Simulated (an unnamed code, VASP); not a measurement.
**Two plane-wave programs on Al7Cu3**

The input INCAR:

```
  ALGO = Normal
  DIPOL = 0.5 0.5 0.500
  EDIFF = 1E-7
  ENCUT = 520
  GGA = PS
  IDIPOL = 3
  ISIF = 2
  ISMEAR = 0
  LASPH = T
  LCHARG = T
  LDIPOL = T
  LELF = T
  LREAL = Auto
  LVACPOTAV = T
  LVHAR = T
  LWAVE = F
  NBANDS = 70
  NELM = 60
  PREC = Accurate
  SIGMA = 0.1
```

Contents of KPOINTS:

```
k-points
0
Gamma
  8 8 1
```

POSCAR

```
Al7Cu3
1.0
    4.8278486181      0.0000000000      0.0000000000
   -2.4139243090      4.2377626285      0.0000000000
    0.0000000000      0.0000000000     27.7132878855
Al Cu
14 6
Direct
    0.4093199576      0.8186399152      0.2706283004
    0.0906800424      0.1813600848      0.2706283004
    0.7500000000      0.5000000000      0.3193529530
    0.2500000000      0.5000000000      0.3748181142
    0.9093199576      0.8186399152      0.4235427668
    0.5906800424      0.1813600848      0.4235427668
    0.2500000000      0.5000000000      0.4722674194
    0.7500000000      0.5000000000      0.5277325806
    0.4093199576      0.8186399152      0.5764572332
    0.0906800424      0.1813600848      0.5764572332
    0.7500000000      0.5000000000      0.6251818858
    0.2500000000      0.5000000000      0.6806470470
    0.9093199576      0.8186399152      0.7293716996
    0.5906800424      0.1813600848      0.7293716996
    0.7500000000      0.0000000000      0.3470855336
    0.2500000000      0.0000000000      0.3470855336
    0.2500000000      0.0000000000      0.5000000000
    0.7500000000      0.0000000000      0.5000000000
    0.7500000000      0.0000000000      0.6529144664
    0.2500000000      0.0000000000      0.6529144664
```

Input for the unnamed code:

```yaml
crystal:
  lattice:
    - [4.8278486181, 0.0, 0.0]
    - [-2.413924309, 4.2377626285, 0.0]
    - [0.0, 0.0, 27.7132878855]
  atoms:
    - { symbol: Al, position: [0.4093199576, 0.8186399152, 0.2706283004] }
    - { symbol: Al, position: [0.0906800424, 0.1813600848, 0.2706283004] }
    - { symbol: Al, position: [0.75, 0.5, 0.319352953] }
    - { symbol: Cu, position: [0.75, 0.0, 0.3470855336] }
    - { symbol: Cu, position: [0.25, 0.0, 0.3470855336] }
    - { symbol: Al, position: [0.25, 0.5, 0.3748181142] }
    - { symbol: Al, position: [0.9093199576, 0.8186399152, 0.4235427668] }
    - { symbol: Al, position: [0.5906800424, 0.1813600848, 0.4235427668] }
    - { symbol: Al, position: [0.25, 0.5, 0.4722674194] }
    - { symbol: Cu, position: [0.25, 0.0, 0.5] }
    - { symbol: Cu, position: [0.75, 0.0, 0.5] }
    - { symbol: Al, position: [0.75, 0.5, 0.5277325806] }
    - { symbol: Al, position: [0.4093199576, 0.8186399152, 0.5764572332] }
    - { symbol: Al, position: [0.0906800424, 0.1813600848, 0.5764572332] }
    - { symbol: Al, position: [0.75, 0.5, 0.6251818858] }
    - { symbol: Cu, position: [0.75, 0.0, 0.6529144664] }
    - { symbol: Cu, position: [0.25, 0.0, 0.6529144664] }
    - { symbol: Al, position: [0.25, 0.5, 0.680647047] }
    - { symbol: Al, position: [0.9093199576, 0.8186399152, 0.7293716996] }
    - { symbol: Al, position: [0.5906800424, 0.1813600848, 0.7293716996] }
basis:
  ecutwfc: 420
kpoints:
  mp_grid: { grid: [8, 8, 1] }
hamiltonian:
  xc: pbesol
scf:
  occupations: { method: gaussian, width: 0.1 }
output:
  forces: true
  stress: true
  eigenvalues: true
  write_density: true
  write_potential: true
  elf: true
  volumetric_format: npy
efield:
  axis: 3
  dipole_correction: true
  ramp_width: 0.04
```

Alike in both runs: task single point; functional PBEsol; k mesh 8 × 8 × 1; occupations gaussian, width 0.1 eV; no spin polarisation.

|  | VASP | unnamed code |
| --- | --- | --- |
| version | VASP 6.6.1 | unnamed code |
| potentials or method | VASP PAW PBE potentials, release 64 (Al, Cu) | scalar-relativistic, plane waves, PAW |
| plane-wave cutoff (eV) | 520 | 420 |
| valence electrons in the cell | 108 | 156 |

The unnamed code gave:

- gap on the k mesh at the Fermi level (eV): none
- rms of the force components (eV/Å): 0.049
- work function, face that differs most (eV): 4.45

Estimate VASP's values.

gap on the k mesh at the Fermi level (eV): none; rms of the force components (eV/Å): 0.050; work function, face that differs most (eV): 4.45.

VASP's potentials were made for PBE, not for PBEsol. A gap of «none» marks a metal or a gap that the smearing closes. With one functional, cell and mesh, what is left measures potentials, basis and numerics. VASP's potentials hold 108 valence electrons a cell and the unnamed code's 156, so a difference there can come from the potentials and not from the codes. The unnamed code's warnings: xc potential rough in thin density.

Time and hardware:

- unnamed code: 80 s of wall time on 2 threads of an Intel Xeon Platinum 8259CL (Skylake/Cascade Lake), started by `dft run input.yaml --threads 2 --pin off --max-ram 5120MiB --backend cpu --events-out ev --progress --plain --runs-dir out`.

Each time is that of a single run on a host shared with other jobs, which can slow it. A time includes anything else that the run computed. The unnamed code was a development build.
